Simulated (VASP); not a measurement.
Runs of VASP 6.6.1 on MnHg. Symmetry: P4/mmm, No. 123, tetragonal system. The conventional cell has a = 3.288 Å, b = 3.288 Å, c = 3.313 Å, α = 90.00°, β = 90.00°, γ = 90.00°. Hg (site symmetry 4/mmm) has 8 Mn at 2.85 Å and 6 Hg at 3.29 to 3.31 Å within 3.8 Å. Within 3.8 Å of Mn (site symmetry 4/mmm) lie 8 Hg at 2.85 Å and 6 Mn at 3.29 to 3.31 Å. 

| k mesh | smearing | gap on the mesh (eV) | pressure (GPa) | moment (μB) |
| --- | --- | --- | --- | --- |
| 9 × 9 × 9 | fermi-dirac 0.05 eV | none | (a) | 3.80 |
| 7 × 7 × 7 | fermi-dirac 0.05 eV | none | 2.5 | 3.91 |
| 11 × 11 × 11 | fermi-dirac 0.05 eV | none | 2.4 | 3.90 |
| 7 × 7 × 7 | fermi-dirac 0.025 eV | none | 2.5 | 3.91 |
| 7 × 7 × 7 | fermi-dirac 0.01 eV | none | 2.5 | 3.91 |
| 7 × 7 × 7 | fermi-dirac 0.005 eV | none | 2.5 | 3.91 |

Alike in all rows: task single point; level PBE; potentials or basis VASP PAW PBE potentials, release 64 (Hg, Mn_pv); spin collinear, ferromagnetic start; cell as given; cutoff (eV) 520.

**Question.** Estimate the missing entries.

**Answer.** (a) 1.8.

Caveats: spin-orbit coupling is left out, which moves the levels of the heavy elements.

A k mesh can miss the band edges, and the runs leave out spin-orbit coupling on Hg.

A gap of «none» marks levels without a gap at the run's occupations.

Timing: 6 timed runs behind this (PBE single point; inputs of 2 atoms) took 31 to 88 s of wall time each (median 33 s), on one MPI rank of AMD EPYC 9R45 (Zen 5). Launch command: `mpirun -np 1 vasp_std > vasp.out`. The hosts were shared, so the times are rough.
